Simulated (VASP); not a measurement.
Wanted: the native input for a VASP 6.6.1 run.

```yaml
Task: relaxation of cell and atoms
Functional: revPBE
Potentials_or_basis: VASP PAW PBE potentials, release 64 (Cs_sv)
Cutoff: 600 eV
k_mesh: 7 × 7 × 7
Occupations: fermi-dirac, width 0.05 eV
Spin: no spin polarisation
Dipole_correction: no
Further_INCAR_settings: ALGO = Normal; EDIFF = 1e-07; IBRION = 2; EDIFFG = -0.01; NSW = 60; ISIF = 3
```

The structure of Cs lies in POSCAR:

```
Cs
1.0
   -2.7500754600      2.7500754600      4.0972389800
    2.7500754600     -2.7500754600      4.0972389800
    2.7500754600      2.7500754600     -4.0972389800
Cs
1
Direct
    0.0000000000      0.0000000000      0.0000000000
```

The input as run:

INCAR

```
ALGO     = Normal         # electronic algorithm
EDIFF    = 1E-7           # SCF threshold, eV
EDIFFG   = -0.01          # ionic threshold
ENCUT    = 600            # plane-wave cutoff, eV
GGA      = RE             # functional
IBRION   = 2              # ionic algorithm
ISIF     = 3              # what is computed and relaxed
ISMEAR   = -1             # smearing method
LASPH    = True           # aspherical terms in the spheres
LCHARG   = False          # write CHGCAR
LREAL    = False          # projectors in reciprocal space
LWAVE    = False          # write WAVECAR
NELM     = 60             # most SCF steps
NSW      = 60             # ionic steps
PREC     = Accurate       # precision mode
SIGMA    = 0.05           # smearing width, eV
```

KPOINTS

```
k-points
0
Gamma
  7 7 7
```

Potentials or basis: VASP PAW PBE potentials, release 64 (Cs_sv).

Run with:

```console
$ cat potpaw_PBE.64/Cs_sv/POTCAR > POTCAR
$ mpirun -np 1 vasp_std > vasp.out
```

Results of the run:

```
Relaxed volume                        : 128.52 Å³/atom
Relaxed cell                          : a = 5.666 Å, b = 5.666 Å, c = 5.666 Å, α = 120.05°, β = 120.05°, γ = 89.91°
Space group after relaxing (to 0.1 Å) : Fm-3m (No. 225)
Energy gained by relaxing             : 1.7 meV/atom
Ionic steps                           : 8
Pressure after relaxing               : 0.0 GPa
Band gap on the k mesh                : zero (an odd number of electrons rules out a gap without spin polarisation)
```

Caveat: the PAW data sets were made with another functional, which shifts forces and pressure a little; spin-orbit coupling is left out, which moves the levels of the heavy elements.

Run time: 3.9 min on 1 thread of Intel(R) Xeon(R) Platinum 8259CL CPU @ 2.50GHz (Skylake/Cascade Lake), on a shared host, peak memory 0.36 GiB.
